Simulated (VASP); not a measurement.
# MgZn3Se3S (P3m1) in VASP: a series of runs

Aim: see how the results for MgZn3Se3S move with the level of theory and the settings. Levels: PBE, PBEsol. Tasks: single point.

All numbers are computed with VASP 6.6.1; they aren't measurements. Logs are shortened: lines on timing, memory, paths and dates and some standing lists are left out, and cuts for length are marked.

## Step 1: The cell of the first run

Symmetry: P3m1, No. 156, trigonal system. Conventional cell: a = 4.008 Å, b = 4.008 Å, c = 13.103 Å, α = 90.00°, β = 90.00°, γ = 120.00°. Within 3.2 Å of Mg (site symmetry 3m) lie 3 S at 2.43 Å and 1 Se at 2.58 Å. Zn (site symmetry 3m) has 4 Se at 2.46 to 2.47 Å within 3.2 Å. Within 3.1 Å of Zn (site symmetry 3m) lie 1 S at 2.34 Å and 3 Se at 2.46 Å. Within 3.2 Å of Zn (site symmetry 3m) lie 4 Se at 2.46 to 2.47 Å. Within 3.2 Å of Se (site symmetry 3m) lie 4 Zn at 2.46 to 2.47 Å. Within 3.2 Å of Se (site symmetry 3m) lie 4 Zn at 2.46 to 2.47 Å. Se (site symmetry 3m) has 3 Zn at 2.46 Å and 1 Mg at 2.58 Å within 3.2 Å. Within 3.1 Å of S (site symmetry 3m) lie 1 Zn at 2.34 Å and 3 Mg at 2.43 Å.

## Step 2: Single point, PBE (22.79 Å³/atom)

Input file INCAR:

```
ALGO = Normal ; EDIFF = 1E-6
ENCUT = 600 ; GGA = PE
GGA_COMPAT = F ; ISIF = 2
ISMEAR = 0 ; LASPH = T
LCHARG = F ; LREAL = F
LWAVE = F ; NBANDS = 41
NELM = 120 ; PREC = Accurate
SIGMA = 0.02
```

Input file KPOINTS:

```
k-points
0
Gamma
  12 12 2
```

Input file POSCAR:

```
MgZn3Se3S
1.0
    4.0081386887      0.0000000000      0.0000000000
   -2.0040693443      3.4711499263      0.0000000000
    0.0000000000      0.0000000000     13.1032946629
Mg Zn Se S
1 3 3 1
Direct
    0.6666666667      0.3333333333      0.2407144357
    0.6666666667      0.3333333333      0.7523642797
    0.3333333333      0.6666666667      0.0044421396
    0.3333333333      0.6666666667      0.5015407524
    0.3333333333      0.6666666667      0.6896700133
    0.6666666667      0.3333333333      0.9406416118
    0.6666666667      0.3333333333      0.4377177806
    0.3333333333      0.6666666667      0.1829089872
```

Potentials or basis: VASP PAW PBE potentials, release 64 (Mg, Zn, Se, S).

Command:

```sh
> cat potpaw_PBE.64/Mg/POTCAR potpaw_PBE.64/Zn/POTCAR potpaw_PBE.64/Se/POTCAR potpaw_PBE.64/S/POTCAR > POTCAR
> mpirun -np 1 vasp_std > vasp.out
```

OUTCAR:

```text
EDIFF = 1E-6
   ENCUT = 600
   GGA = PE
   ISIF = 2
   ISMEAR = 0
   LASPH = T
   LREAL = F
   NELM = 120
   PREC = Accurate

 ion  position               nearest neighbor table
   1  0.667  0.333  0.241-   8 2.43   8 2.43   8 2.43   7 2.58
   2  0.667  0.333  0.752-   5 2.46   5 2.46   5 2.46   6 2.47
   3  0.333  0.667  0.004-   8 2.34   6 2.46   6 2.46   6 2.46
   4  0.333  0.667  0.502-   7 2.46   7 2.46   7 2.46   5 2.47
   5  0.333  0.667  0.690-   2 2.46   2 2.46   2 2.46   4 2.47
   6  0.667  0.333  0.941-   3 2.46   3 2.46   3 2.46   2 2.47
   7  0.667  0.333  0.438-   4 2.46   4 2.46   4 2.46   1 2.58
   8  0.333  0.667  0.183-   3 2.34   1 2.43   1 2.43   1 2.43

  LATTYP: Found a hexagonal cell.
 ALAT       =     4.0081386887
 C/A-ratio  =     3.2691719725

  Lattice vectors:

 A1 = (   4.0081386887,   0.0000000000,   0.0000000000)
 A2 = (  -2.0040693443,   3.4711499263,   0.0000000000)
 A3 = (   0.0000000000,   0.0000000000,  13.1032946629)

Analysis of symmetry for initial positions (statically):
=====================================================================
 Subroutine PRICEL returns:
 Original cell was already a primitive cell.

 Routine SETGRP: Setting up the symmetry group for a
 hexagonal supercell.

 Subroutine GETGRP returns: Found  6 space group operations
 (whereof  6 operations were pure point group operations)
 out of a pool of 24 trial point group operations.

The static configuration has the point symmetry C_3v.

Analysis of symmetry for dynamics (positions and initial velocities):
=====================================================================
 Subroutine PRICEL returns:
 Original cell was already a primitive cell.

 Routine SETGRP: Setting up the symmetry group for a
 hexagonal supercell.

 Subroutine GETGRP returns: Found  6 space group operations
 (whereof  6 operations were pure point group operations)
 out of a pool of 24 trial point group operations.

The dynamic configuration has the point symmetry C_3v.

 Subroutine INISYM returns: Found  6 space group operations
 (whereof  6 operations are pure point group operations),
 and found     1 'primitive' translations

----------------------------------------------------------------------------------------

                                     Primitive cell

  volume of cell :     182.3042

[... 103 lines left out ...]
   NSW    =      0    number of steps for IOM
   IBRION =     -1    ionic relax: 0-MD 1-quasi-New 2-CG
   NFREE  =      0    steps in history (QN), initial steepest desc. (CG)
   ISIF   =      2    stress and relaxation
   ISYM   =      2    0-nonsym 1-usesym 2-fastsym
   POTIM  = 0.5000    time-step for ionic-motion
   TEBEG  =    0.0;   TEEND  =   0.0 temperature during run
   PSTRESS=    0.0 pullay stress
   NELECT =      62.0000    total number of electrons
   NUPDOWN=      -1.0000    fix difference up-down
   EMIN   =  10.00;   EMAX   =-10.00  energy-range for DOS
   EFERMI =   0.00;   METHOD = LEGACY
   ISMEAR =     0;   SIGMA  =   0.02  broadening in eV -4-tet -1-fermi 0-gaus
   EFERMI_NEDOS =   21; number of points for ismear=-14 and -15
   IALGO  =     38    algorithm
   IMIX   =      4    mixing-type and parameters
     AMIX     =   0.40;   BMIX     =  1.00
     AMIX_MAG =   1.60;   BMIX_MAG =  1.00
  volume/ion in A,a.u.               =      22.79       153.78
  Fermi-wavevector in a.u.,A,eV,Ry     =   1.142720  2.159428 17.766612  1.305809
  Thomas-Fermi vector in A             =   2.279417
   LORBIT       =      0    0 simple, 1 ext, 2 COOP (PROOUT), +10 PAW based schemes
   GGA     = PE    functional components
   LHFCALC =     F    Hartree Fock is set to
   AEXX    =    0.0000 exact exchange contribution
   IVDW    =     0    specifies the selected vdW correction
   LEPSILON=     F    determine dielectric tensor
   LRPA    =     F    only Hartree local field effects (RPA)
 non-spin polarized calculation
 Gauss-broadening in eV      SIGMA  =   0.02
  energy-cutoff  :      600.00
  volume of cell :      182.30
 maximum number of plane-waves:      6132
   NGX = 17   NGY = 17   NGZ = 53

 number of electron      62.0000009 magnetization

 Free energy of the ion-electron system (eV)
  ---------------------------------------------------
  ext. energy  EPLUGINS =         0.00000000
  ---------------------------------------------------
  free energy    TOTEN  =       -26.47502683 eV

  energy without entropy =      -26.47502683  energy(sigma->0) =      -26.47502683

 E-fermi :   1.8211     XC(G=0):  -9.0742

 val. band max:        1.6982917108   @ k =   0.0000   0.0000   0.0000
 cond. band min:       3.3182555988   @ k =   0.0000   0.0000   0.0000
 fundamental gap:      1.6199638880
 Fermi energy:         1.8211219511

 k-point     1 :       0.0000    0.0000    0.0000
  band No.  band energies     occupation
      1     -11.3664      2.00000
      2     -11.0370      2.00000
      3     -10.8690      2.00000
      4     -10.4743      2.00000
      5      -4.7293      2.00000
      6      -4.7254      2.00000
[... 1045 lines left out ...]
     40       8.6519      0.00000
     41       8.7543      0.00000

 [... further k-points ...]

------------------------ aborting loop because EDIFF is reached ----------------------------------------

  FORCE on cell =-STRESS in cart. coord.  units (eV):
  Direction    XX          YY          ZZ          XY          YZ          ZX
  --------------------------------------------------------------------------------------
  -------------------------------------------------------------------------------------
  Total        2.2065832      2.2065832      2.2058598      0.0000000      0.0000000     -0.0000000
  in kB       19.3925213     19.3925213     19.3861637      0.0000000      0.0000000     -0.0000000
  external PRESSURE =      19.3904021 kB  Pullay stress =       0.0000000 kB

 VOLUME and BASIS-vectors are now :
 -----------------------------------------------------------------------------
  energy-cutoff  :      600.00
  volume of cell :      182.30
      direct lattice vectors                 reciprocal lattice vectors
     4.008138689  0.000000000  0.000000000     0.249492365  0.144044484  0.000000000
    -2.004069344  3.471149926  0.000000000     0.000000000  0.288088968  0.000000000
     0.000000000  0.000000000 13.103294663     0.000000000  0.000000000  0.076316684

 POSITION                                       TOTAL-FORCE (eV/Angst)
 -----------------------------------------------------------------------------------
      2.00407      1.15705      3.15415         0.000000      0.000000     -0.004563
      2.00407      1.15705      9.85845         0.000000     -0.000000      0.004064
     -0.00000      2.31410      0.05821         0.000000     -0.000000     -0.001518
     -0.00000      2.31410      6.57184        -0.000000      0.000000      0.003301
     -0.00000      2.31410      9.03695         0.000000      0.000000     -0.003576
      2.00407      1.15705     12.32550         0.000000      0.000000     -0.002293
      2.00407      1.15705      5.73555         0.000000      0.000000     -0.021078
     -0.00000      2.31410      2.39671         0.000000      0.000000      0.025664
 -----------------------------------------------------------------------------------
    total drift:                               -0.000002      0.000001      0.001090

  FREE ENERGIE OF THE ION-ELECTRON SYSTEM (eV)
  ---------------------------------------------------
  free  energy   TOTEN  =       -26.4750268311 eV

  energy  without entropy=      -26.4750268311  energy(sigma->0) =      -26.47502683
```

stdout:

```text
POSCAR found type information on POSCAR MgZnSeS
 POSCAR found :  4 types and       8 ions
 scaLAPACK will be used
 LDA part: xc-table for (Slater+PW92), standard interpolation
 POSCAR, INCAR and KPOINTS ok, starting setup
 FFT: planning ... GRIDC
 FFT: planning ... GRID_SOFT
 FFT: planning ... GRID
 WAVECAR not read
 entering main loop
```

Run time: 8.8 min. Hardware: 1 thread of Oxide Virtual Turin-like, shared host; peak memory 0.51 GiB.

Results:

```
Free energy            : -26.4750 eV
Pressure               : 1.9 GPa
Largest force          : 0.026 eV/Å
Band gap on the k mesh : 1.62 eV
```

Forces in eV/Å, atoms in the order of the input:
```
Mg   0.000  0.000 -0.005
Zn   0.000  0.000  0.004
Zn   0.000  0.000 -0.002
Zn   0.000  0.000  0.003
Se   0.000  0.000 -0.004
Se   0.000  0.000 -0.002
Se   0.000  0.000 -0.021
S    0.000  0.000  0.026
```

## Step 3: Single point, PBE

This run uses another cell than the first one, of 23.49 Å³/atom.

Input file INCAR:

```
SYSTEM = MgZn3Se3S
PREC = Accurate
ENCUT = 600
EDIFF = 1E-6
ISMEAR = 0
SIGMA = 0.02
LREAL = .FALSE.
LASPH = .TRUE.
NELM = 120
ALGO = Normal
ISIF = 2
LWAVE = .FALSE.
LCHARG = .FALSE.
GGA = PE
NBANDS = 41
GGA_COMPAT = .FALSE.
```

Input file KPOINTS:

```
Automatic mesh
0
G
  12 12 2
  0 0 0
```

Input file POSCAR:

```
MgZn3Se3S
1.0
    4.0492073083      0.0000000000      0.0000000000
   -2.0246036541      3.5067163942      0.0000000000
    0.0000000000      0.0000000000     13.2359229413
Mg Zn Se S
1 3 3 1
Direct
    0.6666666667      0.3333333333      0.2405216042
    0.6666666667      0.3333333333      0.7523976847
    0.3333333333      0.6666666667      0.0042736978
    0.3333333333      0.6666666667      0.5017056040
    0.3333333333      0.6666666667      0.6898170172
    0.6666666667      0.3333333333      0.9406790118
    0.6666666667      0.3333333333      0.4379842694
    0.3333333333      0.6666666667      0.1826211111
```

Potentials or basis: VASP PAW PBE potentials, release 64 (Mg, Zn, Se, S).

Command:

```sh
> cat potpaw_PBE.64/Mg/POTCAR potpaw_PBE.64/Zn/POTCAR potpaw_PBE.64/Se/POTCAR potpaw_PBE.64/S/POTCAR > POTCAR
> mpirun -np 1 vasp_std > vasp.out
```

OUTCAR:

```text
SYSTEM = MgZn3Se3S
   PREC = Accurate
   ENCUT = 600
   EDIFF = 1E-6
   ISMEAR = 0
   LREAL = .FALSE.
   LASPH = .TRUE.
   NELM = 120
   ISIF = 2
   GGA = PE

 ion  position               nearest neighbor table
   1  0.667  0.333  0.241-   8 2.46   8 2.46   8 2.46   7 2.61
   2  0.667  0.333  0.752-   5 2.48   5 2.48   5 2.48   6 2.49
   3  0.333  0.667  0.004-   8 2.36   6 2.48   6 2.48   6 2.48
   4  0.333  0.667  0.502-   7 2.49   7 2.49   7 2.49   5 2.49
   5  0.333  0.667  0.690-   2 2.48   2 2.48   2 2.48   4 2.49
   6  0.667  0.333  0.941-   3 2.48   3 2.48   3 2.48   2 2.49
   7  0.667  0.333  0.438-   4 2.49   4 2.49   4 2.49   1 2.61
   8  0.333  0.667  0.183-   3 2.36   1 2.46   1 2.46   1 2.46
[... 1269 lines left out ...]
  in kB        0.9888113      0.9888113      0.9790763      0.0000000      0.0000000      0.0000000
  external PRESSURE =       0.9855663 kB  Pullay stress =       0.0000000 kB

 VOLUME and BASIS-vectors are now :
 -----------------------------------------------------------------------------
  energy-cutoff  :      600.00
  volume of cell :      187.94
      direct lattice vectors                 reciprocal lattice vectors
     4.049207308  0.000000000  0.000000000     0.246961917  0.142583529  0.000000000
    -2.024603654  3.506716394  0.000000000     0.000000000  0.285167059  0.000000000
     0.000000000  0.000000000 13.235922941     0.000000000  0.000000000  0.075551966

 POSITION                                       TOTAL-FORCE (eV/Angst)
 -----------------------------------------------------------------------------------
      2.02460      1.16891      3.18353        -0.000000      0.000000     -0.003168
      2.02460      1.16891      9.95868        -0.000000      0.000000     -0.000744
     -0.00000      2.33781      0.05657        -0.000000      0.000000      0.004096
     -0.00000      2.33781      6.64054         0.000000     -0.000000     -0.001921
     -0.00000      2.33781      9.13036        -0.000000      0.000000      0.000998
      2.02460      1.16891     12.45075         0.000000      0.000000      0.000265
      2.02460      1.16891      5.79713         0.000000     -0.000000     -0.021294
     -0.00000      2.33781      2.41716        -0.000000      0.000000      0.021766
 -----------------------------------------------------------------------------------
    total drift:                                0.000000     -0.000001      0.000018

  FREE ENERGIE OF THE ION-ELECTRON SYSTEM (eV)
  ---------------------------------------------------
  free  energy   TOTEN  =       -26.5105164887 eV

  energy  without entropy=      -26.5105164887  energy(sigma->0) =      -26.51051649
```

Run time: 7.4 min. Hardware: 1 thread of Oxide Virtual Turin-like, shared host; peak memory 0.52 GiB.

Results:

```yaml
Free_energy: -26.5105 eV
Pressure: 0.1 GPa
Largest_force: 0.022 eV/Å
Band_gap_on_the_k_mesh: 1.50 eV
```

Forces on the atoms (eV/Å):
```
Mg   0.000  0.000 -0.003
Zn   0.000  0.000 -0.001
Zn   0.000  0.000  0.004
Zn   0.000  0.000 -0.002
Se   0.000  0.000  0.001
Se   0.000  0.000  0.000
Se   0.000  0.000 -0.021
S    0.000  0.000  0.022
```

## Step 4: Single point, PBEsol

This run uses another cell than the first one, of 23.49 Å³/atom.

Input file INCAR:

```
  PREC = Accurate
  ENCUT = 600
  EDIFF = 1E-6
  ISMEAR = 0
  SIGMA = 0.02
  LREAL = False
  LASPH = True
  NELM = 120
  ALGO = Normal
  ISIF = 2
  LWAVE = False
  LCHARG = True
  GGA = PS
  LELF = True
  LVHAR = True
  NBANDS = 41
  GGA_COMPAT = False
```

Input file KPOINTS:

```
Automatic mesh
0
Gamma
  12 12 2
```

POSCAR is that of step 3.

Command:

```sh
> cat potpaw_PBE.64/Mg/POTCAR potpaw_PBE.64/Zn/POTCAR potpaw_PBE.64/Se/POTCAR potpaw_PBE.64/S/POTCAR > POTCAR
> mpirun -np 1 vasp_std > vasp.out
```

Wall time 10 min (1 thread of Oxide Virtual Turin-like, shared host); peak memory 0.52 GiB.

The run converged. Its results:

```
Free energy            : -29.1202 eV
Pressure               : -2.5 GPa
Largest force          : 0.127 eV/Å
Band gap on the k mesh : 1.38 eV
```

Forces in eV/Å, atoms in the order of the input:
```
Mg   0.000  0.000 -0.012
Zn   0.000  0.000 -0.006
Zn   0.000  0.000  0.013
Zn   0.000  0.000  0.002
Se   0.000  0.000  0.007
Se   0.000  0.000  0.002
Se   0.000  0.000  0.122
S    0.000  0.000 -0.127
```

Levels at points of the mesh, in eV from the valence-band top:
| k point | band 28 | band 29 | band 30 | band 31 | band 32 | band 33 | band 34 | band 35 |
| --- | --- | --- | --- | --- | --- | --- | --- | --- |
| (0.00, 0.00, 0.00) | -0.33 | -0.21 | 0.00 | 0.00 | 1.38 | 2.40 | 2.69 | 3.49 |
| (0.50, 0.00, 0.00) | -1.51 | -1.43 | -1.38 | -0.85 | 2.87 | 3.00 | 3.25 | 3.88 |
| (0.00, 0.00, 0.50) | -0.28 | -0.28 | -0.02 | -0.02 | 2.18 | 2.33 | 2.44 | 3.33 |
| (0.50, 0.00, 0.50) | -1.41 | -1.27 | -1.19 | -0.94 | 2.73 | 3.01 | 3.20 | 3.67 |

Caveat: the PAW data sets were made with another functional, which shifts forces and pressure a little.

## Step 5: Overview

```csv
level,cell,gap on the mesh (eV),pressure (GPa),largest force (eV/Å)
PBE,"a = 4.008, b = 4.008, c = 13.103 Å, angles 90.0, 90.0, 120.0°, 8 atoms, atomic positions A",1.62,1.9,0.03
PBE,"a = 4.049, b = 4.049, c = 13.236 Å, angles 90.0, 90.0, 120.0°, 8 atoms, atomic positions B",1.50,0.1,0.02
PBEsol,"a = 4.049, b = 4.049, c = 13.236 Å, angles 90.0, 90.0, 120.0°, 8 atoms, atomic positions B",1.38,-2.5,0.13
```

Alike in all rows: task single point; potentials or basis VASP PAW PBE potentials, release 64 (Mg, Zn, Se, S); no spin polarisation; k mesh 12 × 12 × 2; cutoff (eV) 600; smearing gaussian 0.02 eV.

Caveats: the PAW data sets were made with another functional, which shifts forces and pressure a little (at least some runs).

Total energies depend on the potentials used, so only differences within one code and one set of settings carry meaning.
